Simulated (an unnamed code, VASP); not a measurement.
CsSe in VASP and in the unnamed code

```
Cs Se
1.0
     0.00000    3.63578    3.63578
     3.63578    0.00000    3.63578
     3.63578    3.63578    0.00000
Cs Se
1 1
Direct
  0.00000 0.00000 0.00000
  0.50000 0.50000 0.50000
```

Alike in both runs: functional PBE; k mesh 4 × 4 × 4; occupations gaussian, width 0.1 eV; no spin polarisation.

The unnamed code relaxed the structure, and its values are those at the end. VASP's run is a single point on that final structure, the one shown.

```csv
,VASP,unnamed code
version,VASP 6.6.1,unnamed code
potentials or method,"VASP PAW PBE potentials, release 64 (Cs_sv, Se)","scalar-relativistic, plane waves, PAW"
plane-wave cutoff (eV),520,420
valence electrons in the cell,15,25
```

```csv
,VASP,unnamed code,unnamed code less VASP
gap on the k mesh at the Fermi level (eV),none,none,-
pressure (GPa),0.2,0.2,-0.02
```

A gap of «none» marks a metal or a gap that the smearing closes. VASP's potentials hold 15 valence electrons a cell and the unnamed code's 25, so a difference there can come from the potentials and not from the codes.

The k mesh is coarse, so the values compare programs but aren't converged. Neither program's run includes spin-orbit coupling.

How long it took:

|  | VASP | unnamed code |
| --- | --- | --- |
| wall time | not given | 6.5 s |
| run on | 1 core | 1 thread |
| processor | AMD EPYC 9R45 (Zen 5) | Arm Neoverse V1 |
| launch command | `mpirun -np 1 vasp_std > vasp.out` | `dft run input.yaml --threads 1 --pin off --max-ram 2560MiB --backend cpu --events-out ev --progress --plain --runs-dir out` |

Each run was timed once on a shared host, so it is rough. The unnamed code's time covers its whole relaxation, of 5 steps. The unnamed code was a development build.
